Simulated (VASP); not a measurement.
Cs: single point with revPBE

The system is Cs.

```
Cs
1.0
     5.20015    0.00000    0.00000
     0.00000    5.20015    0.00000
     0.00000    0.00000    5.20015
Cs
1
Direct
  0.00000 0.00000 0.00000
```

This isn't the form of Cs at room conditions, which is bcc.

```yaml
Program: VASP 6.6.1
Task: single point
Functional: revPBE
Potentials_or_basis: VASP PAW PBE potentials, release 64 (Cs_sv)
Cutoff: 500 eV
k_mesh: 7 × 7 × 7
Occupations: fermi-dirac, width 0.1 eV
Spin: no spin polarisation
```

The pressure is 0.0 GPa and the band gap on the k mesh is zero (an odd number of electrons rules out a gap without spin polarisation).

Levels at points of the mesh, in eV from the Fermi level:
```tsv
k point	band 3	band 4	band 5	band 6	band 7	band 8
(0.00, 0.00, 0.00)	-10.92	-10.92	-1.47	1.41	1.41	4.00
```

Run time: 49 s on 1 thread of Intel Xeon 8259CL (shared host), peak memory 0.2 GiB.

Caveat: the PAW data sets were made with another functional, which shifts forces and pressure a little; spin-orbit coupling is left out, which moves the levels of the heavy elements.
